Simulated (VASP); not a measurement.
# Cu3Te3As (P6mm) in VASP: single point with PBE

Aim: the single point of Cu3Te3As with PBE.

All numbers are computed with VASP 6.6.1; they aren't measurements. Logs are shortened: lines on timing, memory, paths and dates and some standing lists are left out, and cuts for length are marked.

## Step 1: The cell of the first run

Symmetry: P6mm, No. 183, hexagonal system. The conventional cell has a = 5.362 Å, b = 5.362 Å, c = 5.961 Å, α = 90.00°, β = 90.00°, γ = 120.00°. Cu (site symmetry 2mm) has 4 Cu at 2.68 Å and 4 Te at 2.78 to 2.80 Å within 3.5 Å. Te (site symmetry 6mm) has 2 As at 2.65 to 3.31 Å and 6 Cu at 2.78 Å within 3.5 Å. Within 3.7 Å of Te (site symmetry 3m) lie 3 Cu at 2.80 Å and 3 Te at 3.10 Å and 3 As at 3.11 Å. As (site symmetry 6mm) has 8 Te at 2.65 to 3.31 Å within 3.5 Å.

The cell was generated, and may not be a known phase.

## Step 2: Single point, PBE

INCAR

```
ALGO = Normal ; EDIFF = 1E-6
ENCUT = 600 ; GGA = PE
GGA_COMPAT = F ; ISIF = 2
ISMEAR = 0 ; LASPH = T
LCHARG = T ; LELF = T
LREAL = F ; LVHAR = T
LWAVE = F ; NBANDS = 37
NELM = 120 ; PREC = Accurate
SIGMA = 0.2
```

KPOINTS

```
k-points
0
Gamma
  3 3 3
```

POSCAR

```
Cu3Te3As
1.0
    5.3615053759      0.0000000000      0.0000000000
   -2.6807526880      4.6431998581      0.0000000000
    0.0000000000      0.0000000000      5.9611746148
Cu Te As
3 3 1
Direct
    0.5000000000      0.0000000000      0.2321363021
    0.0000000000      0.5000000000      0.2321363021
    0.5000000000      0.5000000000      0.2321363021
    0.0000000000      0.0000000000      0.3548919146
    0.3333333333      0.6666666667      0.8414217276
    0.6666666667      0.3333333333      0.8414217276
    0.0000000000      0.0000000000      0.8002627741
```

Potentials or basis: VASP PAW PBE potentials, release 64 (Cu, Te, As).

Run with:

```bash
> cat potpaw_PBE.64/Cu/POTCAR potpaw_PBE.64/Te/POTCAR potpaw_PBE.64/As/POTCAR > POTCAR
> mpirun -np 1 vasp_std > vasp.out
```

OUTCAR:

```text
EDIFF = 1E-6
   ENCUT = 600
   GGA = PE
   ISIF = 2
   ISMEAR = 0
   LASPH = T
   LREAL = F
   NELM = 120
   PREC = Accurate

 ion  position               nearest neighbor table
   1  0.500  0.000  0.232-   2 2.68   2 2.68   3 2.68   3 2.68   4 2.78   4 2.78   6 2.80   5 2.80

   2  0.000  0.500  0.232-   3 2.68   3 2.68   1 2.68   1 2.68   4 2.78   4 2.78   6 2.80   5 2.80

   3  0.500  0.500  0.232-   2 2.68   2 2.68   1 2.68   1 2.68   4 2.78   4 2.78   6 2.80   5 2.80

   4  0.000  0.000  0.355-   7 2.65   1 2.78   1 2.78   3 2.78   3 2.78   2 2.78   2 2.78
   5  0.333  0.667  0.841-   2 2.80   1 2.80   3 2.80   6 3.10   6 3.10   6 3.10   7 3.11   7 3.11
                             7 3.11
   6  0.667  0.333  0.841-   2 2.80   1 2.80   3 2.80   5 3.10   5 3.10   5 3.10   7 3.11   7 3.11
                             7 3.11
   7  0.000  0.000  0.800-   4 2.65   5 3.11   6 3.11   6 3.11   5 3.11   6 3.11   5 3.11

  LATTYP: Found a hexagonal cell.
 ALAT       =     5.3615053759
 C/A-ratio  =     1.1118471767

  Lattice vectors:

 A1 = (   5.3615053759,   0.0000000000,   0.0000000000)
 A2 = (  -2.6807526880,   4.6431998581,   0.0000000000)
 A3 = (   0.0000000000,   0.0000000000,   5.9611746148)

Analysis of symmetry for initial positions (statically):
=====================================================================
 Subroutine PRICEL returns:
 Original cell was already a primitive cell.

 Routine SETGRP: Setting up the symmetry group for a
 hexagonal supercell.

 Subroutine GETGRP returns: Found 12 space group operations
 (whereof 12 operations were pure point group operations)
 out of a pool of 24 trial point group operations.

The static configuration has the point symmetry C_6v.

Analysis of symmetry for dynamics (positions and initial velocities):
=====================================================================
 Subroutine PRICEL returns:
 Original cell was already a primitive cell.

 Routine SETGRP: Setting up the symmetry group for a
 hexagonal supercell.

 Subroutine GETGRP returns: Found 12 space group operations
 (whereof 12 operations were pure point group operations)
 out of a pool of 24 trial point group operations.

The dynamic configuration has the point symmetry C_6v.

 Subroutine INISYM returns: Found 12 space group operations
 (whereof 12 operations are pure point group operations),
 and found     1 'primitive' translations

----------------------------------------------------------------------------------------

                                     Primitive cell

  volume of cell :     148.4007

  direct lattice vectors                    reciprocal lattice vectors
     5.361505376  0.000000000  0.000000000     0.186514781  0.107684359  0.000000000
    -2.680752688  4.643199858  0.000000000     0.000000000  0.215368718  0.000000000
     0.000000000  0.000000000  5.961174615     0.000000000  0.000000000  0.167752174

  length of vectors
     5.361505376  5.361505376  5.961174615     0.215368718  0.215368718  0.167752174

  position of ions in fractional coordinates (direct lattice)
     0.500000000  0.000000000  0.232136302
     1.000000000  0.500000000  0.232136302
     0.500000000  0.500000000  0.232136302
     0.000000000  0.000000000  0.354891915
     0.333333333  0.666666667  0.841421728
     0.666666667  0.333333333  0.841421728
     0.000000000  0.000000000  0.800262774

  ion indices of the primitive-cell ions
   primitive index   ion index
                 1           1
                 2           2
                 3           3
                 4           4
                 5           5
                 6           6
                 7           7

----------------------------------------------------------------------------------------

 KPOINTS: k-points

Automatic generation of k-mesh.
 Grid dimensions read from file:
 generate k-points for:    3    3    3

 Generating k-lattice:

  Cartesian coordinates                     Fractional coordinates (reciprocal lattice)
     0.062171594  0.035894786  0.000000000     0.333333333  0.000000000  0.000000000
     0.000000000  0.071789573  0.000000000     0.000000000  0.333333333  0.000000000
     0.000000000  0.000000000  0.055917391     0.000000000  0.000000000  0.333333333

  Length of vectors
     0.071789573  0.071789573  0.055917391

  Shift w.r.t. Gamma in fractional coordinates (k-lattice)
     0.000000000  0.000000000  0.000000000

 Subroutine IBZKPT returns following result:
 ===========================================

 Found      6 irreducible k-points:

 Following reciprocal coordinates:
            Coordinates               Weight
  0.000000  0.000000  0.000000      1.000000
  0.333333  0.000000  0.000000      6.000000
  0.333333  0.333333  0.000000      2.000000
  0.000000  0.000000  0.333333      2.000000
  0.333333  0.000000  0.333333     12.000000
  0.333333  0.333333  0.333333      4.000000
   k-points           NKPTS =      6   k-points in BZ     NKDIM =      6   number of bands    NBANDS=     37
   number of dos      NEDOS =    301   number of ions     NIONS =      7
   total plane-waves  NPLWV = 110592
   dimension x,y,z NGX =    48 NGY =   48 NGZ =   48
   dimension x,y,z NGXF=    96 NGYF=   96 NGZF=   96
   ions per type =               3   3   1
   NGX,Y,Z   is equivalent  to a cutoff of  14.88, 14.88, 13.39 a.u.
   NGXF,Y,Z  is equivalent  to a cutoff of  29.77, 29.77, 26.77 a.u.
 SYSTEM =  unknown system
   PREC   = accura    normal or accurate (medium, high low for compatibility)
   ISTART =      0    job   : 0-new  1-cont  2-samecut
   ICHARG =      2    charge: 1-file 2-atom 10-const
   ISPIN  =      1    spin polarized calculation?
   LNONCOLLINEAR =      F non collinear calculations
   LSORBIT =      F    spin-orbit coupling
   LASPH  =      T    aspherical Exc in radial PAW
   ENCUT  =  600.0 eV  44.10 Ry    6.64 a.u.  10.71 10.71 11.91*2*pi/ulx,y,z
   NELM   =    120;   NELMIN=  2; NELMDL= -5     # of ELM steps
   EDIFF  = 0.1E-05   stopping-criterion for ELM
   LREAL  =      F    real-space projection
   EDIFFG = 0.1E-04   stopping-criterion for IOM
   NSW    =      0    number of steps for IOM
   IBRION =     -1    ionic relax: 0-MD 1-quasi-New 2-CG
   NFREE  =      0    steps in history (QN), initial steepest desc. (CG)
   ISIF   =      2    stress and relaxation
   ISYM   =      2    0-nonsym 1-usesym 2-fastsym
   POTIM  = 0.5000    time-step for ionic-motion
   TEBEG  =    0.0;   TEEND  =   0.0 temperature during run
   PSTRESS=    0.0 pullay stress
   NELECT =      56.0000    total number of electrons
   NUPDOWN=      -1.0000    fix difference up-down
   EMIN   =  10.00;   EMAX   =-10.00  energy-range for DOS
   EFERMI =   0.00;   METHOD = LEGACY
   ISMEAR =     0;   SIGMA  =   0.20  broadening in eV -4-tet -1-fermi 0-gaus
   EFERMI_NEDOS =   21; number of points for ismear=-14 and -15
   IALGO  =     38    algorithm
   IMIX   =      4    mixing-type and parameters
     AMIX     =   0.40;   BMIX     =  1.00
     AMIX_MAG =   1.60;   BMIX_MAG =  1.00
  volume/ion in A,a.u.               =      21.20       143.07
  Fermi-wavevector in a.u.,A,eV,Ry     =   1.183020  2.235584 19.041856  1.399537
  Thomas-Fermi vector in A             =   2.319263
   LORBIT       =      0    0 simple, 1 ext, 2 COOP (PROOUT), +10 PAW based schemes
   GGA     = PE    functional components
   LHFCALC =     F    Hartree Fock is set to
   AEXX    =    0.0000 exact exchange contribution
   IVDW    =     0    specifies the selected vdW correction
   LEPSILON=     F    determine dielectric tensor
   LRPA    =     F    only Hartree local field effects (RPA)
 non-spin polarized calculation
 Gauss-broadening in eV      SIGMA  =   0.20
  energy-cutoff  :      600.00
  volume of cell :      148.40
 maximum number of plane-waves:      4998
 NGX is ok and might be reduce to    48

 number of electron      55.9999997 magnetization

 Free energy of the ion-electron system (eV)
  ---------------------------------------------------
  ext. energy  EPLUGINS =         0.00000000
  ---------------------------------------------------
  free energy    TOTEN  =       -23.71259145 eV

  energy without entropy =      -23.67019052  energy(sigma->0) =      -23.69139099

 E-fermi :   7.4299     XC(G=0): -10.4558

 val. band max:        7.4086755971   @ k =   0.0000   0.0000   0.3333
 cond. band min:       7.7954679665   @ k =   0.3333   0.0000   0.3333
 fundamental gap:      0.3867923694
 Fermi energy:         7.4298708098

 k-point     1 :       0.0000    0.0000    0.0000
  band No.  band energies     occupation
      1      -6.9902      2.00000
      2      -4.9033      2.00000
      3      -2.5960      2.00000
      4      -2.2717      2.00000
      5       0.9834      2.00000
      6       2.1696      2.00000
[... 29 lines left out ...]
     36      11.0962      0.00000
     37      11.0962      0.00000

 k-point     2 :       0.3333    0.0000    0.0000
  band No.  band energies     occupation
      1      -6.3583      2.00000
      2      -5.0247      2.00000
      3      -3.7800      2.00000
      4      -2.5893      2.00000
      5       0.9350      2.00000
      6       1.1909      2.00000
[... 29 lines left out ...]
     36      11.4637      0.00000
     37      13.7621      0.00000

 k-point     3 :       0.3333    0.3333    0.0000
  band No.  band energies     occupation
      1      -5.7150      2.00000
      2      -4.8481      2.00000
      3      -4.8481      2.00000
      4      -3.0027      2.00000
      5       1.3982      2.00000
      6       1.7568      2.00000
[... 29 lines left out ...]
     36      11.8548      0.00000
     37      11.8548      0.00000

 k-point     4 :       0.0000    0.0000    0.3333
  band No.  band energies     occupation
      1      -6.7870      2.00000
      2      -5.2649      2.00000
      3      -2.5962      2.00000
      4      -2.4469      2.00000
      5       1.4956      2.00000
      6       2.2772      2.00000
[... 29 lines left out ...]
     36      12.7123      0.00000
     37      12.9225      0.00000

 k-point     5 :       0.3333    0.0000    0.3333
  band No.  band energies     occupation
      1      -6.1305      2.00000
      2      -5.1677      2.00000
      3      -3.9107      2.00000
      4      -2.9244      2.00000
      5       0.9803      2.00000
      6       1.1274      2.00000
[... 29 lines left out ...]
     36      11.8429      0.00000
     37      12.3673      0.00000

 k-point     6 :       0.3333    0.3333    0.3333
  band No.  band energies     occupation
      1      -5.4497      2.00000
      2      -4.8156      2.00000
      3      -4.8156      2.00000
      4      -3.7304      2.00000
      5       1.2611      2.00000
      6       1.2611      2.00000
[... 29 lines left out ...]
     36      11.7785      0.00000
     37      13.3980      0.00000

------------------------ aborting loop because EDIFF is reached ----------------------------------------

  FORCE on cell =-STRESS in cart. coord.  units (eV):
  Direction    XX          YY          ZZ          XY          YZ          ZX
  --------------------------------------------------------------------------------------
  -------------------------------------------------------------------------------------
  Total        0.1986867      0.1986867      0.1446509     -0.0000000      0.0000000      0.0000000
  in kB        2.1450793      2.1450793      1.5616938     -0.0000000      0.0000000      0.0000000
  external PRESSURE =       1.9506175 kB  Pullay stress =       0.0000000 kB

 VOLUME and BASIS-vectors are now :
 -----------------------------------------------------------------------------
  energy-cutoff  :      600.00
  volume of cell :      148.40
      direct lattice vectors                 reciprocal lattice vectors
     5.361505376  0.000000000  0.000000000     0.186514781  0.107684359  0.000000000
    -2.680752688  4.643199858  0.000000000     0.000000000  0.215368718  0.000000000
     0.000000000  0.000000000  5.961174615     0.000000000  0.000000000  0.167752174

 POSITION                                       TOTAL-FORCE (eV/Angst)
 -----------------------------------------------------------------------------------
      2.68075      0.00000      1.38381         0.000000     -0.000000      0.005968
     -1.34038      2.32160      1.38381         0.000000      0.000000      0.005968
      1.34038      2.32160      1.38381        -0.000000      0.000000      0.005968
      0.00000      0.00000      2.11557        -0.000000     -0.000000     -0.006961
     -0.00000      3.09547      5.01586        -0.000000     -0.000000     -0.011499
      2.68075      1.54773      5.01586        -0.000000      0.000000     -0.011499
      0.00000      0.00000      4.77051        -0.000000      0.000000      0.012054
 -----------------------------------------------------------------------------------
    total drift:                                0.000000      0.000001     -0.002261

  FREE ENERGIE OF THE ION-ELECTRON SYSTEM (eV)
  ---------------------------------------------------
  free  energy   TOTEN  =       -23.7125914515 eV

  energy  without entropy=      -23.6701905229  energy(sigma->0) =      -23.69139099
```

Run time: 58 s. Hardware: 1 thread of Intel Xeon (Emerald Rapids), shared host; peak memory 0.34 GiB.

What came out:

```
Free energy            : -23.7126 eV
Pressure               : 0.2 GPa
Largest force          : 0.012 eV/Å
Band gap on the k mesh : zero (bands 28 and 29 overlap by 2.51 eV)
```

Forces in eV/Å, atoms in the order of the input:
```
Cu   0.000  0.000  0.006
Cu   0.000  0.000  0.006
Cu   0.000  0.000  0.006
Te   0.000  0.000 -0.007
Te   0.000  0.000 -0.011
Te   0.000  0.000 -0.011
As   0.000  0.000  0.012
```

Caveat: the k points lie up to 0.45 Å⁻¹ apart, too coarse for converged energies and pressures of a metal; spin-orbit coupling is left out, which moves the levels of the heavy elements.

The gap in the log of VASP goes by the Fermi energy; the results here count the filled bands.